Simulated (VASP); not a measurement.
A run of VASP 6.6.1 is set up as follows.

The input INCAR:

```
ALGO = Normal ; EDIFF = 1E-7
EDIFFG = -0.025 ; ENCUT = 600
GGA = PE ; GGA_COMPAT = False
IBRION = 2 ; ISIF = 3
ISMEAR = 0 ; LASPH = True
LCHARG = False ; LMAXMIX = 6
LREAL = False ; LWAVE = False
NELM = 200 ; NELMIN = 4
NSW = 80 ; PREC = Accurate
SIGMA = 0.2
```

KPOINTS

```
k-points
0
Gamma
  6 6 4
```

POSCAR

```
HoMoN2
1.0
    4.0006962807      0.0143376450     -0.0403903781
    0.0143376450      4.0528845881     -0.0106028752
   -0.0650665816     -0.0170806236      6.5048824296
Ho Mo N
2 2 4
Direct
    0.5138345323      0.4799726497     -0.0069318364
    0.4839669735      0.5011207562      0.4988821862
   -0.0244732441      0.0129628688      0.2453243067
   -0.0027775057     -0.0025866971      0.7455829765
    0.5047286192     -0.0118820775      0.2482667081
    0.5196910327      0.0029817586      0.7526814203
    0.0196785054      0.5221740399      0.2550398337
   -0.0146489133      0.4952567014      0.7611544051
```

Potentials or basis: VASP PAW PBE potentials, release 64 (Ho_3, Mo_sv, N), 4f in core.

The run is started by

```console
$ cat potpaw_PBE.64/Ho_3/POTCAR potpaw_PBE.64/Mo_sv/POTCAR potpaw_PBE.64/N/POTCAR > POTCAR
$ mpirun -np 1 vasp_std > vasp.out
```

Q: What does it give for the relaxed cell?

A: a = 3.994 Å, b = 3.994 Å, c = 6.404 Å, α = 90.01°, β = 90.01°, γ = 90.01°.

Q: What does it give for the space group after relaxing (to 0.1 Å)?

A: P4/mmm (No. 123).

Stress tensor (GPa, compression positive):
```
-0.11  0.01  0.00
 0.01 -0.14  0.00
 0.00  0.00  0.03
```

Caveat: spin-orbit coupling is left out, which moves the levels of the heavy elements; the 4f electrons are frozen in the core, so they carry no moment and show no levels; the run has no spin polarisation. Spin polarisation is off, so any magnetic state and its effect on volume and gap are missing.

Cost: the PBE cell relaxation behind this (8 atoms in its input) took 53 min on one MPI rank of Intel Xeon Platinum 8488C (Sapphire Rapids). The host was shared, so the time is rough.
